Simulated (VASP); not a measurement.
# TiN in VASP: single point with LDA

Aim: the single point of TiN with LDA.

All numbers are computed with VASP 6.6.1; they aren't measurements. Logs are shortened: lines on timing, memory, paths and dates and some standing lists are left out, and cuts for length are marked.

### 1 The cell of the first run

The cell holds a slab with vacuum, 6 atoms: a = 3.003 Å, b = 3.003 Å, c = 19.758 Å, α = 90.00°, β = 90.00°, γ = 90.00°.

### 2 Single point, LDA

Contents of INCAR:

```
SYSTEM = TiN
ALGO     = Normal         ! electronic algorithm
DIPOL    = 0.5 0.5 0.307
EDIFF    = 1E-6           ! SCF threshold, eV
ENCUT    = 520            ! plane-wave cutoff, eV
GGA      = CA             ! functional
GGA_COMPAT= .False.      
IDIPOL   = 3            
ISIF     = 2              ! what is computed and relaxed
ISMEAR   = 0              ! smearing method
LASPH    = .True.         ! aspherical terms in the spheres
LCHARG   = .False.        ! write CHGCAR
LDIPOL   = .True.       
LREAL    = .False.        ! projectors in reciprocal space
LWAVE    = .False.        ! write WAVECAR
NBANDS   = 34             ! bands
NELM     = 120            ! most SCF steps
NELMDL   = -8           
PREC     = Accurate       ! precision mode
SIGMA    = 0.1            ! smearing width, eV
```

Contents of KPOINTS:

```
k-points
0
Gamma
  9 9 1
  0 0 0
```

Contents of POSCAR:

```
TiN
1.0
    3.0028555063      0.0000000000      0.0000000000
    0.0000000000      3.0028555063      0.0000000000
    0.0000000000      0.0000000000     19.7584944394
Ti N
3 3
Direct
    0.5000000000      0.5000000000      0.2024445745
    0.0000000000      0.0000000000      0.3072496205
    0.5000000000      0.5000000000      0.4076776406
    0.0000000000      0.0000000000      0.2024445745
    0.5000000000      0.5000000000      0.3055678855
    0.0000000000      0.0000000000      0.4179718482
```

Potentials or basis: VASP PAW LDA potentials, release 64 (Ti_sv, N).

Run with:

```console
cat potpaw_LDA.64/Ti_sv/POTCAR potpaw_LDA.64/N/POTCAR > POTCAR
mpirun -np 1 vasp_std > vasp.out
```

OUTCAR:

```text
SYSTEM = TiN
   EDIFF = 1E-6
   ENCUT = 520
   GGA = CA
   ISIF = 2
   ISMEAR = 0
   LASPH = .True.
   LREAL = .False.
   NELM = 120
   NELMDL = -8
   PREC = Accurate

 ion  position               nearest neighbor table
   1  0.500  0.500  0.202-   5 2.04   4 2.12   4 2.12   4 2.12   4 2.12
   2  0.000  0.000  0.307-   4 2.07   5 2.12   5 2.12   5 2.12   5 2.12   6 2.19   3 2.91   3 2.91
                             3 2.91   3 2.91
   3  0.500  0.500  0.408-   5 2.02   6 2.13   6 2.13   6 2.13   6 2.13   2 2.91   2 2.91   2 2.91
                             2 2.91
   4  0.000  0.000  0.202-   2 2.07   1 2.12   1 2.12   1 2.12   1 2.12
   5  0.500  0.500  0.306-   3 2.02   1 2.04   2 2.12   2 2.12   2 2.12   2 2.12
   6  0.000  0.000  0.418-   3 2.13   3 2.13   3 2.13   3 2.13   2 2.19

  LATTYP: Found a simple tetragonal cell.
 ALAT       =     3.0028555063
 C/A-ratio  =     6.5799018294

  Lattice vectors:

 A1 = (   3.0028555063,   0.0000000000,   0.0000000000)
 A2 = (   0.0000000000,   3.0028555063,   0.0000000000)
 A3 = (   0.0000000000,   0.0000000000,  19.7584944394)

Analysis of symmetry for initial positions (statically):
=====================================================================
 Subroutine PRICEL returns:
 Original cell was already a primitive cell.

 Routine SETGRP: Setting up the symmetry group for a
 simple tetragonal supercell.

 Subroutine GETGRP returns: Found  8 space group operations
 (whereof  8 operations were pure point group operations)
 out of a pool of 16 trial point group operations.

The static configuration has the point symmetry C_4v.

Analysis of symmetry for dynamics (positions and initial velocities):
=====================================================================
 Subroutine PRICEL returns:
 Original cell was already a primitive cell.

 Routine SETGRP: Setting up the symmetry group for a
 simple tetragonal supercell.

 Subroutine GETGRP returns: Found  8 space group operations
 (whereof  8 operations were pure point group operations)
 out of a pool of 16 trial point group operations.

The dynamic configuration has the point symmetry C_4v.

 Subroutine INISYM returns: Found  8 space group operations
 (whereof  8 operations are pure point group operations),
 and found     1 'primitive' translations

----------------------------------------------------------------------------------------

                                     Primitive cell

  volume of cell :     178.1651

  direct lattice vectors                    reciprocal lattice vectors
     3.002855506  0.000000000  0.000000000     0.333016357  0.000000000  0.000000000
     0.000000000  3.002855506  0.000000000     0.000000000  0.333016357  0.000000000
     0.000000000  0.000000000 19.758494439     0.000000000  0.000000000  0.050611144

  length of vectors
     3.002855506  3.002855506 19.758494439     0.333016357  0.333016357  0.050611144

  position of ions in fractional coordinates (direct lattice)
     0.500000000  0.500000000  0.202444574
     0.000000000  0.000000000  0.307249621
     0.500000000  0.500000000  0.407677641
     0.000000000  0.000000000  0.202444574
     0.500000000  0.500000000  0.305567885
     0.000000000  0.000000000  0.417971848

  ion indices of the primitive-cell ions
   primitive index   ion index
                 1           1
                 2           2
                 3           3
                 4           4
                 5           5
                 6           6

----------------------------------------------------------------------------------------

 KPOINTS: k-points

Automatic generation of k-mesh.
 Grid dimensions read from file:
 generate k-points for:    9    9    1

 Generating k-lattice:

  Cartesian coordinates                     Fractional coordinates (reciprocal lattice)
     0.037001817  0.000000000  0.000000000     0.111111111  0.000000000  0.000000000
     0.000000000  0.037001817  0.000000000     0.000000000  0.111111111  0.000000000
     0.000000000  0.000000000  0.050611144     0.000000000  0.000000000  1.000000000

  Length of vectors
     0.037001817  0.037001817  0.050611144

  Shift w.r.t. Gamma in fractional coordinates (k-lattice)
     0.000000000  0.000000000  0.000000000

 Subroutine IBZKPT returns following result:
 ===========================================

 Found     15 irreducible k-points:

 Following reciprocal coordinates:
            Coordinates               Weight
  0.000000  0.000000  0.000000      1.000000
  0.111111  0.000000  0.000000      4.000000
  0.222222  0.000000  0.000000      4.000000
  0.333333  0.000000  0.000000      4.000000
  0.444444  0.000000  0.000000      4.000000
  0.111111  0.111111  0.000000      4.000000
  0.222222  0.111111  0.000000      8.000000
  0.333333  0.111111  0.000000      8.000000
  0.444444  0.111111  0.000000      8.000000
  0.222222  0.222222  0.000000      4.000000
  0.333333  0.222222  0.000000      8.000000
  0.444444  0.222222  0.000000      8.000000
  0.333333  0.333333  0.000000      4.000000
  0.444444  0.333333  0.000000      8.000000
  0.444444  0.444444  0.000000      4.000000
   k-points           NKPTS =     15   k-points in BZ     NKDIM =     15   number of bands    NBANDS=     34
   number of dos      NEDOS =    301   number of ions     NIONS =      6
   total plane-waves  NPLWV =  86400
   dimension x,y,z NGX =    24 NGY =   24 NGZ =  150
   dimension x,y,z NGXF=    48 NGYF=   48 NGZF=  300
   ions per type =               3   3
   NGX,Y,Z   is equivalent  to a cutoff of  13.29, 13.29, 12.62 a.u.
   NGXF,Y,Z  is equivalent  to a cutoff of  26.57, 26.57, 25.24 a.u.
 SYSTEM =  TiN
   PREC   = accura    normal or accurate (medium, high low for compatibility)
   ISTART =      0    job   : 0-new  1-cont  2-samecut
   ICHARG =      2    charge: 1-file 2-atom 10-const
   ISPIN  =      1    spin polarized calculation?
   LNONCOLLINEAR =      F non collinear calculations
   LSORBIT =      F    spin-orbit coupling
   LASPH  =      T    aspherical Exc in radial PAW
   ENCUT  =  520.0 eV  38.22 Ry    6.18 a.u.   5.58  5.58 36.74*2*pi/ulx,y,z
   NELM   =    120;   NELMIN=  2; NELMDL= -8     # of ELM steps
   EDIFF  = 0.1E-05   stopping-criterion for ELM
   LREAL  =      F    real-space projection
   EDIFFG = 0.1E-04   stopping-criterion for IOM
   NSW    =      0    number of steps for IOM
   IBRION =     -1    ionic relax: 0-MD 1-quasi-New 2-CG
   NFREE  =      0    steps in history (QN), initial steepest desc. (CG)
   ISIF   =      2    stress and relaxation
   ISYM   =      2    0-nonsym 1-usesym 2-fastsym
   POTIM  = 0.5000    time-step for ionic-motion
   TEBEG  =    0.0;   TEEND  =   0.0 temperature during run
   PSTRESS=    0.0 pullay stress
   NELECT =      51.0000    total number of electrons
   NUPDOWN=      -1.0000    fix difference up-down
   EMIN   =  10.00;   EMAX   =-10.00  energy-range for DOS
   EFERMI =   0.00;   METHOD = LEGACY
   ISMEAR =     0;   SIGMA  =   0.10  broadening in eV -4-tet -1-fermi 0-gaus
   EFERMI_NEDOS =   21; number of points for ismear=-14 and -15
   IALGO  =     38    algorithm
   IMIX   =      4    mixing-type and parameters
     AMIX     =   0.40;   BMIX     =  1.00
     AMIX_MAG =   1.60;   BMIX_MAG =  1.00
  volume/ion in A,a.u.               =      29.69       200.39
  Fermi-wavevector in a.u.,A,eV,Ry     =   1.078923  2.038870 15.838214  1.164076
  Thomas-Fermi vector in A             =   2.214875
   LORBIT       =      0    0 simple, 1 ext, 2 COOP (PROOUT), +10 PAW based schemes
   GGA     = CA    functional components
   LHFCALC =     F    Hartree Fock is set to
   AEXX    =    0.0000 exact exchange contribution
   IVDW    =     0    specifies the selected vdW correction
   LEPSILON=     F    determine dielectric tensor
   LRPA    =     F    only Hartree local field effects (RPA)
 non-spin polarized calculation
 Gauss-broadening in eV      SIGMA  =   0.10
  energy-cutoff  :      520.00
  volume of cell :      178.17
 maximum number of plane-waves:      4826
 NGX is ok and might be reduce to    24

 dipolmoment           0.000000      0.000000     -0.244837 electrons x Angstroem

 number of electron      50.9999994 magnetization

 dipolmoment           0.000000      0.000000      0.029348 electrons x Angstroem

 Free energy of the ion-electron system (eV)
  ---------------------------------------------------
  ext. energy  EPLUGINS =         0.00000000
  ---------------------------------------------------
  free energy    TOTEN  =       -62.74221147 eV

  energy without entropy =      -62.72068882  energy(sigma->0) =      -62.73145014

 E-fermi :   1.5009     XC(G=0):  -5.2660

 val. band max:        1.4893072220   @ k =   0.1111   0.0000   0.0000
 cond. band min:       1.5012622080   @ k =   0.3333   0.3333   0.0000
 fundamental gap:      0.0119549859
 Fermi energy:         1.5009237670

 k-point     1 :       0.0000    0.0000    0.0000
  band No.  band energies     occupation
      1     -55.7376      2.00000
      2     -55.5982      2.00000
      3     -55.3564      2.00000
      4     -32.6000      2.00000
      5     -32.4352      2.00000
      6     -32.2012      2.00000
[... 26 lines left out ...]
     33       3.0765      0.00000
     34       3.0796      0.00000

 k-point     2 :       0.1111    0.0000    0.0000
  band No.  band energies     occupation
      1     -55.7332      2.00000
      2     -55.5932      2.00000
      3     -55.3539      2.00000
      4     -32.5950      2.00000
      5     -32.4437      2.00000
      6     -32.2409      2.00000
[... 26 lines left out ...]
     33       3.2605      0.00000
     34       3.4103      0.00000
[... 442 lines left out ...]
     33       3.9070      0.00000
     34       4.0832      0.00000

 k-point    15 :       0.4444    0.4444    0.0000
  band No.  band energies     occupation
      1     -55.6700      2.00000
      2     -55.5253      2.00000
      3     -55.3034      2.00000
      4     -32.5161      2.00000
      5     -32.4923      2.00000
      6     -32.4763      2.00000
[... 26 lines left out ...]
     33       3.9608      0.00000
     34       4.0603      0.00000

------------------------ aborting loop because EDIFF is reached ----------------------------------------

 vacuum level on the upper side and lower side of the slab       (xc-potential included)         0.111        -0.469

  FORCE on cell =-STRESS in cart. coord.  units (eV):
  Direction    XX          YY          ZZ          XY          YZ          ZX
  --------------------------------------------------------------------------------------
  -------------------------------------------------------------------------------------
  Total       -9.3550883     -9.3550883     -3.9382026      0.0000000     -0.0000000      0.0000000
  in kB      -84.1270686    -84.1270686    -35.4148918      0.0000000     -0.0000000      0.0000000
  external PRESSURE =     -67.8896763 kB  Pullay stress =       0.0000000 kB

 VOLUME and BASIS-vectors are now :
 -----------------------------------------------------------------------------
  energy-cutoff  :      520.00
  volume of cell :      178.17
      direct lattice vectors                 reciprocal lattice vectors
     3.002855506  0.000000000  0.000000000     0.333016357  0.000000000  0.000000000
     0.000000000  3.002855506  0.000000000     0.000000000  0.333016357  0.000000000
     0.000000000  0.000000000 19.758494439     0.000000000  0.000000000  0.050611144

 POSITION                                       TOTAL-FORCE (eV/Angst)
 -----------------------------------------------------------------------------------
      1.50143      1.50143      4.00000        -0.000000      0.000000      2.232632
      0.00000      0.00000      6.07079         0.000000      0.000000     -0.082627
      1.50143      1.50143      8.05510         0.000000      0.000000     -0.347698
      0.00000      0.00000      4.00000         0.000000      0.000000     -1.302455
      1.50143      1.50143      6.03756         0.000000     -0.000000      0.078494
      0.00000      0.00000      8.25849         0.000000      0.000000     -0.578346
 -----------------------------------------------------------------------------------
    total drift:                                0.000000      0.000000      0.000589

  FREE ENERGIE OF THE ION-ELECTRON SYSTEM (eV)
  ---------------------------------------------------
  free  energy   TOTEN  =       -62.7422114675 eV

  energy  without entropy=      -62.7206888217  energy(sigma->0) =      -62.73145014

 vacuum level on the upper side and lower side of the slab         4.741         4.142
```

It took 2 min on 1 thread of Intel Xeon 8481C, shared host; peak memory 0.26 GiB.

What came out:

| Property | Result |
| --- | --- |
| Free energy | -62.7422 eV |
| Largest force | 2.233 eV/Å |
| Band gap on the k mesh | zero (an odd number of electrons rules out a gap without spin polarisation) |

Forces on the atoms (eV/Å):
```
Ti   0.000  0.000  2.233
Ti   0.000  0.000 -0.083
Ti   0.000  0.000 -0.348
N    0.000  0.000 -1.302
N    0.000  0.000  0.078
N    0.000  0.000 -0.578
```

Caveat: an odd number of electrons without spin polarisation forces a metal; a magnetic or distorted state may lie lower.
